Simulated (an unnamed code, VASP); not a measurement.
# LiNbO3: VASP beside the unnamed code

```
Li Nb O
1.0
     2.62007    1.51270    4.94949
    -2.62007    1.51270    4.94949
     0.00000   -3.02540    4.94949
Li Nb O
2 2 6
Cartesian
  0.0000 0.0000 4.1812
  0.0000 0.0000 11.6054
  0.0000 0.0000 0.0073
  0.0000 0.0000 7.4315
  -0.6486 -1.4729 5.8879
  1.5999 0.1747 5.8879
  -0.9513 1.2982 5.8879
  -1.6688 -0.2145 8.3626
  0.6486 1.5525 8.3626
  1.0202 -1.3380 8.3626
```

Alike in both runs: task single point; functional PBE; k mesh 6 × 6 × 6; occupations gaussian, width 0.05 eV; no spin polarisation.

```csv
,VASP,unnamed code
version,VASP 6.6.1,unnamed code
potentials or method,"VASP PAW PBE potentials, release 64 (Li_sv, Nb_sv, O)","scalar-relativistic, plane waves, PAW"
plane-wave cutoff (eV),520,520
valence electrons in the cell,68,68
```

```csv
,VASP,unnamed code,unnamed code less VASP
gap on the k mesh at the Fermi level (eV),3.20,3.21,+0.011
least direct gap on the mesh (eV),3.21,3.22,+0.011
rms of the force components (eV/Å),0.429,0.433,+0.0045
```

Atom by atom the forces differ by 0.008 eV/Å (rms over components). The functional is the same, so the differences come from potentials, cutoffs and numerics.

Noted on VASP's run: the cutoff is under 1.25 times that of the potentials, so the pressure is a little rough.

How long it took:

|  | VASP | unnamed code |
| --- | --- | --- |
| wall time | not given | 5.6 s |
| run on | 1 core | 4 threads |
| processor | Intel Xeon 6975P-C (Granite Rapids) | Arm Neoverse V1 |
| launch command | `mpirun -np 1 vasp_std > vasp.out` | `dft run input.yaml --threads 4 --pin off --max-ram 8192MiB --backend cpu --events-out ev --progress --plain --runs-dir out` |

Each run was timed once on a shared host, so it is rough. A time includes anything else that the run computed. The unnamed code was a development build.
